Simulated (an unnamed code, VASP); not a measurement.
# One calculation of Be4BrF2, two programs

The input INCAR:

```
PREC = Accurate
ENCUT = 600
EDIFF = 1E-6
ISMEAR = 0
SIGMA = 0.1
LREAL = False
LASPH = True
NELM = 60
ALGO = Normal
ISIF = 3
LWAVE = False
LCHARG = False
GGA = PE
IBRION = 2
NSW = 90
EDIFFG = -0.04
```

KPOINTS

```
Automatic mesh
0
Gamma
  4 4 8
```

Contents of POSCAR:

```
Be4BrF2
1.0
    4.6303116700      0.0000000000      0.0000000000
    0.0000000000      4.6303116700      0.0000000000
    0.0000000000      0.0000000000      2.3151558400
Be Br F
4 1 2
Direct
    0.2500000000      0.7500000000      0.0000000000
    0.2500000000      0.2500000000      0.0000000000
    0.7500000000      0.7500000000      0.0000000000
    0.7500000000      0.2500000000      0.0000000000
    0.5000000000      0.5000000000      0.5000000000
    0.5000000000      0.0000000000      0.5000000000
    0.0000000000      0.5000000000      0.5000000000
```

Input for the unnamed code:

```yaml
crystal:
  lattice:
    - [4.63031167, 0.0, 0.0]
    - [0.0, 4.63031167, 0.0]
    - [0.0, 0.0, 2.31515584]
  atoms:
    - { symbol: Be, position: [0.25, 0.75, 0.0] }
    - { symbol: Be, position: [0.25, 0.25, 0.0] }
    - { symbol: Be, position: [0.75, 0.75, 0.0] }
    - { symbol: Be, position: [0.75, 0.25, 0.0] }
    - { symbol: Br, position: [0.5, 0.5, 0.5] }
    - { symbol: F, position: [0.5, 0.0, 0.5] }
    - { symbol: F, position: [0.0, 0.5, 0.5] }
basis:
  ecutwfc: 420
kpoints:
  mp_grid: { grid: [4, 4, 8] }
hamiltonian:
  xc: pbe
scf:
  occupations: { method: gaussian, width: 0.1 }
  lower_state_search: "off"
output:
  forces: true
  stress: true
  eigenvalues: true
relax:
  adjacent_minimum: "off"
  f_tol: 0.04
  max_steps: 70
  cell: { stress_tol: 0.4 }
```

Change from the starting cell: ordered mixture with vacancies on the anion sites of caesium chloride (P4/mmm, No. 123).

Alike in both runs: task relaxation of cell and atoms; functional PBE; k mesh 4 × 4 × 8; occupations gaussian, width 0.1 eV; no spin polarisation.

|  | VASP | unnamed code |
| --- | --- | --- |
| version | VASP 6.6.1 | unnamed code |
| potentials or method | VASP PAW PBE potentials, release 64 (Be, Br, F), cutoff 600 eV | scalar-relativistic, plane waves, PAW |
| valence electrons in the cell | 29 | 29 |

|  | VASP | unnamed code | unnamed code less VASP |
| --- | --- | --- | --- |
| gap on the k mesh at the Fermi level, each at its own relaxed structure (eV) | none | none | - |
| relaxed volume (Å³/atom) | 12.51 | 13.17 | +0.659 |
| relaxed length of the cell vector where the two differ most in proportion (Å) | 2.802 | 2.853 | +0.0508 |

A gap of «none» marks a metal or a gap that the smearing closes. One of these differences is far larger than is usual between the two programs; its cause wasn't traced.

Noted on VASP's run: the volume moved by over 15 %.

Time and hardware:

|  | unnamed code | VASP |
| --- | --- | --- |
| wall time | 47 s | not given |
| run on | 1 thread | 1 core |
| processor | Arm Neoverse V2 | Intel Xeon 6975P-C (Granite Rapids) |
| launch command | `dft run input.yaml --threads 1 --pin off --max-ram 2048MiB --backend cpu --events-out ev --progress --plain --runs-dir out` | `mpirun -np 1 vasp_std > vasp.out` |

Each time is that of a single run on a host shared with other jobs, which can slow it. The unnamed code's time covers its whole relaxation, of 20 steps. The unnamed code was a development build.
